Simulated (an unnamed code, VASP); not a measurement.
Mn2Se in VASP and in the unnamed code

```
Mn Se
1.0
     5.43255    0.00000    0.00000
     0.00000    5.43255    0.00000
     0.00000    0.00000    5.43255
Mn Se
4 2
Direct
  0.25000 0.25000 0.25000
  0.25000 0.75000 0.75000
  0.75000 0.75000 0.25000
  0.75000 0.25000 0.75000
  0.00000 0.00000 0.00000
  0.50000 0.50000 0.50000
```

Alike in both runs: functional PBE; k mesh 4 × 4 × 4; occupations gaussian, width 0.1 eV; collinear spin.

The unnamed code relaxed the structure, and its values are those at the end. VASP's run is a single point on that final structure, the one shown.

|  | VASP | unnamed code |
| --- | --- | --- |
| version | VASP 6.6.1 | unnamed code |
| potentials or method | VASP PAW PBE potentials, release 64 (Mn_pv, Se) | scalar-relativistic, plane waves, PAW |
| plane-wave cutoff (eV) | 500 | 420 |
| valence electrons in the cell | 64 | 92 |

The unnamed code gave:

| Property | Result |
| --- | --- |
| gap on the k mesh at the Fermi level (eV) | none |
| pressure (GPa) | 0.1 |
| net moment per atom (μB) | 2.68 |
| size of the moment on the site where the two differ most (μB) | 3.66 |

Question: Which values does VASP return?

Answer: gap on the k mesh at the Fermi level (eV): none; pressure (GPa): 0.2; net moment per atom (μB): 2.67; size of the moment on the site where the two differ most (μB): 3.86.

Site moments also hang on the region over which each program counts them. A gap of «none» marks a metal or a gap that the smearing closes. VASP's potentials hold 64 valence electrons a cell and the unnamed code's 92, so a difference there can come from the potentials and not from the codes.

Run times:

|  | VASP | unnamed code |
| --- | --- | --- |
| wall time | not given | 52 s |
| run on | 1 core | 1 thread |
| processor | Intel Xeon 8259CL | Intel Xeon 6975P-C (Granite Rapids) |
| launch command | `mpirun -np 1 vasp_std > vasp.out` | `dft run input.yaml --threads 1 --pin off --max-ram 2560MiB --backend cpu --events-out ev --progress --plain --runs-dir out` |

Each time is that of a single run on a shared host, so it is rough. The unnamed code's time covers its whole relaxation, of 7 steps. The unnamed code was a development build. These times show the scale of the cost.
